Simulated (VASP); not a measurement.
# CdGa15N15 (a cell with a defect) in VASP: further runs

Runs on CdGa15N15 (a cell with a defect). Level: PBE. Tasks: single point.

All numbers are computed with VASP 6.6.1; they aren't measurements. Logs are shortened: lines on timing, memory, paths and dates and some standing lists are left out, and cuts for length are marked.

### Step 1. The cell of the first run

The cell holds a defect, 31 atoms: a = 6.437 Å, b = 6.437 Å, c = 10.487 Å, α = 90.00°, β = 90.00°, γ = 120.00°.

### Step 2. Single point, PBE, collinear spin

INCAR

```
SYSTEM = CdGa15N15
PREC = Accurate ; ENCUT = 520
EDIFF = 1E-6 ; ISMEAR = 0
SIGMA = 0.01 ; LREAL = Auto
LASPH = .True. ; NELM = 150
ALGO = Normal ; ISIF = 2
LWAVE = .False. ; LCHARG = .False.
ISPIN = 2 ; MAGMOM = 0.01 0.02 0 0 0 0.01 0 0 0 0 0 0 0 0 0 0.02 0 0.03 0.03 0.02 0.01 0.01 0.04 0.02 0.01 0.04 0.13 0 0 0 0.03
LORBIT = 11 ; NUPDOWN = 1.0
GGA = PE ; NELECT = 281.0
NBANDS = 166
```

KPOINTS

```
Automatic mesh
0
Gamma
  1 1 1
  0.25 0.25 0.25
```

POSCAR

```
CdGa15N15
1.0
    6.4372426918      0.0000000000      0.0000000000
   -3.2186213459      5.5748157015      0.0000000000
    0.0000000000      0.0000000000     10.4870679887
Ga N Cd
15 15 1
Direct
    0.3427802535      0.1714855311      0.2233961268
    0.1548364722      0.3413905041      0.5059129673
    0.3327317523      0.1655996628      0.7543008298
    0.1665232413      0.3382222908      0.9972098338
    0.3421795318      0.6710023852      0.2487723553
    0.1412714144      0.7902982948      0.5090170919
    0.3390610491      0.6678402704      0.7512433066
    0.1661668739      0.8332099714      0.9973718360
    0.8417534254      0.1662207683      0.2483498616
    0.8297138189      0.1654758559      0.7510622219
    0.6710636282      0.3382648222      0.9957693500
    0.8405936608      0.6754872481      0.2479212257
    0.6759953156      0.8413602295      0.5014413638
    0.8287023881      0.6638331339      0.7520657749
    0.6677412667      0.8371459172      0.9996274022
    0.1743998585      0.3397797210      0.1880098879
    0.3326282657      0.1684539017      0.9428478500
    0.1656946422      0.3322176314      0.6903239623
    0.3409177706      0.6701952449      0.4384906084
    0.1728326147      0.8345266495      0.1886841543
    0.3353160315      0.6700545147      0.9383019132
    0.1657462126      0.8319152867      0.6910355581
    0.8464548229      0.1626852841      0.4331500839
    0.6796146208      0.3404029774      0.1888648935
    0.8351856095      0.1689119190      0.9395138715
    0.6620183020      0.3312669619      0.6997029220
    0.8441124147      0.6912585400      0.4311057278
    0.6705461473      0.8362328136      0.1866887639
    0.8346491889      0.6713124194      0.9401525805
    0.6686165789      0.8346810639      0.6887490914
    0.6091738793      0.3049860039      0.4911141184
```

Potentials or basis: VASP PAW PBE potentials, release 64 (Ga_d, N, Cd).

On the command line:

```
$ cat potpaw_PBE.64/Ga_d/POTCAR potpaw_PBE.64/N/POTCAR potpaw_PBE.64/Cd/POTCAR > POTCAR
$ mpirun -np 1 vasp_std > vasp.out
```

OUTCAR:

```text
SYSTEM = CdGa15N15
   PREC = Accurate
   ENCUT = 520
   EDIFF = 1E-6
   ISMEAR = 0
   LREAL = Auto
   LASPH = .True.
   NELM = 150
   ISIF = 2
   ISPIN = 2
   LORBIT = 11
   NUPDOWN = 1.0
   GGA = PE
   NELECT = 281.0

 ion  position               nearest neighbor table
   1  0.343  0.171  0.223-  24 1.91  16 1.91  20 1.91  31 3.18
   2  0.155  0.341  0.506-  23 1.89  18 1.94  19 1.97  31 3.05
   3  0.333  0.166  0.754-  26 1.92  22 1.98  18 1.98  17 1.98  31 3.16
   4  0.167  0.338  0.997-  25 1.94  21 1.95  17 1.96  16 2.00
   5  0.342  0.671  0.249-  28 1.94  16 1.95  20 1.96  19 1.99
   6  0.141  0.790  0.509-  27 1.87  22 1.92  19 1.95  31 3.18  31 3.29
   7  0.339  0.668  0.751-  30 1.95  21 1.96  18 1.98  22 1.98
   8  0.166  0.833  0.997-  29 1.94  21 1.95  17 1.95  20 2.01
   9  0.842  0.166  0.248-  23 1.94  28 1.95  16 1.96  24 1.98  31 3.30
  10  0.830  0.165  0.751-  26 1.94  30 1.96  25 1.98  18 1.98
  11  0.671  0.338  0.996-  29 1.95  25 1.95  17 1.97  24 2.03
  12  0.841  0.675  0.248-  27 1.92  28 1.95  20 1.95  24 1.97  31 3.30
  13  0.676  0.841  0.501-  27 1.92  23 1.93  30 1.96  19 1.98  31 3.22  31 3.26
  14  0.829  0.664  0.752-  26 1.93  30 1.96  29 1.97  22 1.98
  15  0.668  0.837  1.000-  25 1.95  29 1.96  21 1.96  28 1.96
  16  0.174  0.340  0.188-   1 1.91   5 1.95   9 1.96   4 2.00
  17  0.333  0.168  0.943-   8 1.95   4 1.96  11 1.97   3 1.98
  18  0.166  0.332  0.690-   2 1.94   3 1.98   7 1.98  10 1.98
  19  0.341  0.670  0.438-   6 1.95   2 1.97  13 1.98   5 1.99
[... 9 lines left out ...]
  29  0.835  0.671  0.940-   8 1.94  11 1.95  15 1.96  14 1.97
  30  0.669  0.835  0.689-   7 1.95  10 1.96  14 1.96  13 1.96
  31  0.609  0.305  0.491-  26 2.21  23 2.22  27 2.26   2 3.05   3 3.16   1 3.18   6 3.18  13 3.22
                            13 3.26   6 3.29   9 3.30  12 3.30

  LATTYP: Found a hexagonal cell.
 ALAT       =     6.4372426918
 C/A-ratio  =     1.6291242215

  Lattice vectors:

 A1 = (   6.4372426918,   0.0000000000,   0.0000000000)
 A2 = (  -3.2186213459,   5.5748157015,   0.0000000000)
 A3 = (   0.0000000000,   0.0000000000,  10.4870679887)

Analysis of symmetry for initial positions (statically):
=====================================================================
 Subroutine PRICEL returns:
 Original cell was already a primitive cell.

 Routine SETGRP: Setting up the symmetry group for a
 hexagonal supercell.

 Subroutine GETGRP returns: Found  1 space group operations
 (whereof  1 operations were pure point group operations)
 out of a pool of 24 trial point group operations.

The static configuration has the point symmetry C_1 .

Analysis of symmetry for dynamics (positions and initial velocities):
=====================================================================
 Subroutine PRICEL returns:
 Original cell was already a primitive cell.

 Routine SETGRP: Setting up the symmetry group for a
 hexagonal supercell.

 Subroutine GETGRP returns: Found  1 space group operations
 (whereof  1 operations were pure point group operations)
 out of a pool of 24 trial point group operations.

The dynamic configuration has the point symmetry C_1 .

Analysis of structural, dynamic, and magnetic symmetry:
=====================================================================
 Subroutine PRICEL returns:
 Original cell was already a primitive cell.

 Routine SETGRP: Setting up the symmetry group for a
 hexagonal supercell.

 Subroutine GETGRP returns: Found  1 space group operations
 (whereof  1 operations were pure point group operations)
 out of a pool of 24 trial point group operations.

The overall configuration has the point symmetry C_1 .

 Subroutine INISYM returns: Found  1 space group operations
 (whereof  1 operations are pure point group operations),
 and found     1 'primitive' translations

----------------------------------------------------------------------------------------

                                     Primitive cell

  volume of cell :     376.3436

  direct lattice vectors                    reciprocal lattice vectors
     6.437242692  0.000000000  0.000000000     0.155346015  0.089689064  0.000000000
    -3.218621346  5.574815702  0.000000000     0.000000000  0.179378127  0.000000000
[... 110 lines left out ...]
   dimension x,y,z NGXF=    96 NGYF=   96 NGZF=  160
   ions per type =              15  15   1
   NGX,Y,Z   is equivalent  to a cutoff of  12.40, 12.40, 12.68 a.u.
   NGXF,Y,Z  is equivalent  to a cutoff of  24.79, 24.79, 25.36 a.u.
 SYSTEM =  CdGa15N15
   PREC   = accura    normal or accurate (medium, high low for compatibility)
   ISTART =      0    job   : 0-new  1-cont  2-samecut
   ICHARG =      2    charge: 1-file 2-atom 10-const
   ISPIN  =      2    spin polarized calculation?
   LNONCOLLINEAR =      F non collinear calculations
   LSORBIT =      F    spin-orbit coupling
   LASPH  =      T    aspherical Exc in radial PAW
   ENCUT  =  520.0 eV  38.22 Ry    6.18 a.u.  11.97 11.97 19.50*2*pi/ulx,y,z
   NELM   =    150;   NELMIN=  2; NELMDL= -5     # of ELM steps
   EDIFF  = 0.1E-05   stopping-criterion for ELM
   LREAL  =      T    real-space projection
   EDIFFG = 0.1E-04   stopping-criterion for IOM
   NSW    =      0    number of steps for IOM
   IBRION =     -1    ionic relax: 0-MD 1-quasi-New 2-CG
   NFREE  =      0    steps in history (QN), initial steepest desc. (CG)
   ISIF   =      2    stress and relaxation
   ISYM   =      2    0-nonsym 1-usesym 2-fastsym
   POTIM  = 0.5000    time-step for ionic-motion
   TEBEG  =    0.0;   TEEND  =   0.0 temperature during run
   PSTRESS=    0.0 pullay stress
   NELECT =     281.0000    total number of electrons
   NUPDOWN=       1.0000    fix difference up-down
   EMIN   =  10.00;   EMAX   =-10.00  energy-range for DOS
   EFERMI =   0.00;   METHOD = LEGACY
   ISMEAR =     0;   SIGMA  =   0.01  broadening in eV -4-tet -1-fermi 0-gaus
   EFERMI_NEDOS =   21; number of points for ismear=-14 and -15
   IALGO  =     38    algorithm
   IMIX   =      4    mixing-type and parameters
     AMIX     =   0.40;   BMIX     =  1.00
     AMIX_MAG =   1.60;   BMIX_MAG =  1.00
  volume/ion in A,a.u.               =      12.14        81.93
  Fermi-wavevector in a.u.,A,eV,Ry     =   1.485190  2.806603 30.011599  2.205790
  Thomas-Fermi vector in A             =   2.598633
   LORBIT       =     11    0 simple, 1 ext, 2 COOP (PROOUT), +10 PAW based schemes
   GGA     = PE    functional components
   LHFCALC =     F    Hartree Fock is set to
   AEXX    =    0.0000 exact exchange contribution
   IVDW    =     0    specifies the selected vdW correction
   LEPSILON=     F    determine dielectric tensor
   LRPA    =     F    only Hartree local field effects (RPA)
 spin polarized calculation
 Gauss-broadening in eV      SIGMA  =   0.01
  energy-cutoff  :      520.00
  volume of cell :      376.34
 maximum number of plane-waves:     10144
   NGX = 23   NGY = 23   NGZ = 39

 number of electron     280.9999993 magnetization       0.9999821

 Free energy of the ion-electron system (eV)
  ---------------------------------------------------
  ext. energy  EPLUGINS =         0.00000000
  ---------------------------------------------------
  free energy    TOTEN  =      -188.42141170 eV

  energy without entropy =     -188.42141170  energy(sigma->0) =     -188.42141170

 E-fermi :   4.6436     XC(G=0): -11.4171

 val. band max:        5.0801002883   @ k =  -0.2500  -0.2500   0.2500
 cond. band min:       5.5638689884   @ k =   0.2500   0.5000   0.2500
 fundamental gap:      0.4837687001
 Fermi energy:         5.1688361285

 spin component 1

 k-point     1 :       0.2500    0.2500    0.2500
  band No.  band energies     occupation
      1     -10.7436      1.00000
      2     -10.5910      1.00000
      3     -10.4797      1.00000
      4     -10.4407      1.00000
      5     -10.3935      1.00000
      6     -10.3369      1.00000
[... 919 lines left out ...]
    151      10.5359      0.00000
    152      10.6179      0.00000
 Fermi energy:         4.6435721329

 spin component 2

 k-point     1 :       0.2500    0.2500    0.2500
  band No.  band energies     occupation
      1     -10.7136      1.00000
      2     -10.5607      1.00000
      3     -10.4496      1.00000
      4     -10.4182      1.00000
      5     -10.3722      1.00000
      6     -10.3147      1.00000
[... 919 lines left out ...]
    151      10.5746      0.00000
    152      10.6546      0.00000
 [bands above 152 left out]

------------------------ aborting loop because EDIFF is reached ----------------------------------------

  FORCE on cell =-STRESS in cart. coord.  units (eV):
  Direction    XX          YY          ZZ          XY          YZ          ZX
  --------------------------------------------------------------------------------------
  -------------------------------------------------------------------------------------
  Total       -7.4256709     -5.0056429      1.3733395     -2.1422372     -1.1842693     -1.8161694
  in kB      -31.6127154    -21.3101233      5.8466086     -9.1199751     -5.0416949     -7.7318330
  external PRESSURE =     -15.6920767 kB  Pullay stress =       0.0000000 kB

 VOLUME and BASIS-vectors are now :
 -----------------------------------------------------------------------------
  energy-cutoff  :      520.00
  volume of cell :      376.34
      direct lattice vectors                 reciprocal lattice vectors
     6.437242692  0.000000000  0.000000000     0.155346015  0.089689064  0.000000000
    -3.218621346  5.574815702  0.000000000     0.000000000  0.179378127  0.000000000
     0.000000000  0.000000000 10.487067989     0.000000000  0.000000000  0.095355537

 POSITION                                       TOTAL-FORCE (eV/Angst)
 -----------------------------------------------------------------------------------
      1.65461      0.95600      2.34277        -0.036145     -0.009899      0.020324
     -0.10209      1.90319      5.30554        -0.083359      0.063771      0.024407
      1.60887      0.92319      7.91040        -0.024564      0.042227     -0.008021
     -0.01666      1.88553     10.45781         0.051958     -0.024988     -0.012653
      0.04299      3.74071      2.60889        -0.060270      0.045322      0.046149
     -1.63427      4.40577      5.33810        -0.030016      0.066910     -0.055361
[... 23 lines left out ...]
      1.61752      4.65319      7.22296         0.013307     -0.026696      0.029567
      2.93977      1.70024      5.15035        -0.133997      0.086267     -0.075676
 -----------------------------------------------------------------------------------
    total drift:                               -0.010970     -0.014889     -0.004353

  FREE ENERGIE OF THE ION-ELECTRON SYSTEM (eV)
  ---------------------------------------------------
  free  energy   TOTEN  =      -188.4214117049 eV

  energy  without entropy=     -188.4214117049  energy(sigma->0) =     -188.42141170

 total charge

# of ion       s       p       d       tot
------------------------------------------
    1        0.844   0.811  10.127  11.782
    2        0.827   0.798  10.120  11.746
    3        0.786   0.855  10.167  11.809
    4        0.790   0.860  10.165  11.815
    5        0.784   0.855  10.163  11.802
    6        0.835   0.810  10.128  11.774
[... 23 lines left out ...]
   30        1.233   2.483   0.000   3.715
   31        0.441   0.344   9.550  10.336
--------------------------------------------------
tot         30.950  50.227 161.917 243.093

 magnetization (x)

# of ion       s       p       d       tot
------------------------------------------
    1        0.001   0.029   0.007   0.037
    2        0.006   0.047   0.011   0.064
    3        0.001  -0.001  -0.000   0.001
    4        0.000   0.002   0.001   0.003
    5       -0.000  -0.001   0.000  -0.001
    6        0.001   0.026   0.009   0.037
[... 23 lines left out ...]
   30       -0.000  -0.000   0.000  -0.001
   31        0.029   0.055   0.005   0.088
--------------------------------------------------
tot          0.049   0.456   0.043   0.548
```

Run time: 52 min. Hardware: 1 thread of Intel Xeon 8259CL, shared host; peak memory 0.88 GiB.

What came out:

```
Free energy                                           : -188.4214 eV
Largest force                                         : 0.254 eV/Å
Net moment                                            : 1.00 μB per cell
Site moments                                          : Ga +0.04, +0.06, +0.00, -0.00 (each value once); N +0.02, -0.00, +0.05, +0.01, +0.00, +0.03, +0.06 (each value once); Cd +0.09 μB
Valence electrons inside the program's atomic spheres : Ga 11.78, 11.75, 11.81, 11.80, 11.77, 11.82, 11.79, 11.84 (each value once); N 3.72, 3.71, 3.70 (each value once); Cd 10.34
```

Forces in eV/Å, atoms in the order of the input:
```
Ga  -0.036 -0.010  0.020
Ga  -0.083  0.064  0.024
Ga  -0.025  0.042 -0.008
Ga   0.052 -0.025 -0.013
Ga  -0.060  0.045  0.046
Ga  -0.030  0.067 -0.055
Ga  -0.050  0.055  0.001
Ga   0.061 -0.011  0.003
Ga  -0.040  0.026  0.050
Ga  -0.081  0.015  0.007
Ga   0.050 -0.045 -0.007
Ga  -0.050  0.036 -0.061
Ga  -0.012 -0.010 -0.003
Ga  -0.058  0.007 -0.017
Ga   0.042 -0.020  0.005
N   -0.053 -0.030  0.050
N   -0.004 -0.015 -0.010
N    0.078  0.010 -0.013
N    0.012  0.011 -0.015
N    0.064  0.042 -0.016
N    0.004 -0.016 -0.014
N    0.013 -0.057 -0.038
N    0.172 -0.141 -0.122
N    0.006 -0.040 -0.028
N    0.010  0.001  0.021
N   -0.007 -0.022  0.093
N    0.127 -0.054  0.163
N    0.007  0.012 -0.007
N    0.012  0.004 -0.010
N    0.013 -0.027  0.030
Cd  -0.134  0.086 -0.076
```

Caveat: the k points lie up to 0.56 Å⁻¹ apart; the cell carries a net charge on a neutralising background, which shifts energy and pressure; the cell is charged against a uniform background, so pressure and absolute levels hang on convention; the total moment is fixed, so each spin has its own Fermi level and the state may be an excited one.

### Step 3. Single point, PBE, collinear spin

INCAR

```
PREC = Accurate
ENCUT = 520
EDIFF = 1E-6
ISMEAR = 0
SIGMA = 0.01
LREAL = Auto
LASPH = T
NELM = 150
ALGO = Normal
ISIF = 2
LWAVE = F
LCHARG = F
ISPIN = 2
MAGMOM = 0.01 0.02 0 0 0 0.01 0 0 0 0 0 0 0 0 0 0.02 0 0.03 0.03 0.02 0.01 0.01 0.04 0.02 0.01 0.04 0.13 0 0 0 0.03
LORBIT = 11
NUPDOWN = 1.0
GGA = PE
NELECT = 281.0
NBANDS = 166
```

KPOINTS is that of step 2.

POSCAR: that of step 2 with these lines changed.

```diff
@@ -2,5 +2,5 @@
 1.0
-    6.4372426918      0.0000000000      0.0000000000
-   -3.2186213459      5.5748157015      0.0000000000
-    0.0000000000      0.0000000000     10.4870679887
+    6.4372426888      0.0000000007      0.0000000000
+   -3.2186213488      5.5748157007      0.0000000000
+    0.0000000000      0.0000000000     10.4870679900
 Ga N Cd
```

Potentials or basis: VASP PAW PBE potentials, release 64 (Ga_d, N, Cd).

On the command line:

```
$ cat potpaw_PBE.64/Ga_d/POTCAR potpaw_PBE.64/N/POTCAR potpaw_PBE.64/Cd/POTCAR > POTCAR
$ mpirun -np 1 vasp_std > vasp.out
```

It took 31 min on 1 thread of Intel Xeon Platinum 8259CL at 2.50GHz (Skylake/Cascade Lake), shared host; peak memory 0.87 GiB.

It converged, with:

| Quantity | Value |
| --- | --- |
| Free energy | -188.4214 eV |
| Largest force | 0.254 eV/Å |
| Net moment | 1.00 μB per cell |
| Site moments | Ga +0.04, +0.06, +0.00, -0.00 (each value once); N +0.02, -0.00, +0.05, +0.01, +0.00, +0.03, +0.06 (each value once); Cd +0.09 μB |
| Valence electrons inside the program's atomic spheres | Ga 11.78, 11.75, 11.81, 11.80, 11.77, 11.82, 11.79, 11.84 (each value once); N 3.72, 3.71, 3.70 (each value once); Cd 10.34 |

Forces in eV/Å, atoms in the order of the input:
```
Ga  -0.036 -0.010  0.020
Ga  -0.083  0.064  0.024
Ga  -0.025  0.042 -0.008
Ga   0.052 -0.025 -0.013
Ga  -0.060  0.045  0.046
Ga  -0.030  0.067 -0.055
Ga  -0.050  0.055  0.001
Ga   0.061 -0.011  0.003
Ga  -0.040  0.026  0.050
Ga  -0.081  0.015  0.007
Ga   0.050 -0.045 -0.007
Ga  -0.050  0.036 -0.061
Ga  -0.012 -0.010 -0.003
Ga  -0.058  0.007 -0.017
Ga   0.042 -0.020  0.005
N   -0.053 -0.030  0.050
N   -0.004 -0.015 -0.010
N    0.078  0.010 -0.013
N    0.012  0.011 -0.015
N    0.064  0.042 -0.016
N    0.004 -0.016 -0.014
N    0.013 -0.057 -0.038
N    0.172 -0.141 -0.122
N    0.006 -0.040 -0.028
N    0.010  0.001  0.021
N   -0.007 -0.022  0.093
N    0.127 -0.054  0.163
N    0.007  0.012 -0.007
N    0.012  0.004 -0.010
N    0.013 -0.027  0.030
Cd  -0.134  0.086 -0.076
```

Caveat: the k points lie up to 0.56 Å⁻¹ apart; the cell carries a net charge on a neutralising background, which shifts energy and pressure; the cell is charged against a uniform background, so pressure and absolute levels hang on convention; the total moment is fixed, so each spin has its own Fermi level and the state may be an excited one.
